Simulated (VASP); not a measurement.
Hf, 2 atoms in the cell. The structure is hexagonal, space group P6_3/mmc (No. 194). Conventional cell: a = 3.121 Å, b = 3.121 Å, c = 4.939 Å, α = 90.00°, β = 90.00°, γ = 120.00°. Hf (site symmetry -6m2) has 12 Hf at 3.06 to 3.12 Å within 4.0 Å. 

* Program: VASP 6.6.1
* Task: single point
* Functional: LDA
* Potentials or basis: VASP PAW LDA potentials, release 64 (Hf_pv)
* Cutoff: 500 eV
* k mesh: 15 × 15 × 8
* Occupations: gaussian, width 0.1 eV
* Spin: no spin polarisation
* Dipole correction: no
* Further INCAR settings: ALGO = Normal; EDIFF = 1e-06; NBANDS = 17

Potentials or basis: VASP PAW LDA potentials, release 64 (Hf_pv).

The run is started by

```console
$ cat potpaw_LDA.64/Hf_pv/POTCAR > POTCAR
$ mpirun -np 1 vasp_std > vasp.out
```

Hardware: 1 thread of Intel Xeon 8481C, on a shared host.

Estimate the wall time of this run.

Wall time 67 s on 1 thread of Intel Xeon 8481C, on a shared host, peak memory 0.19 GiB. Counts: scf iterations 12, k points 135.
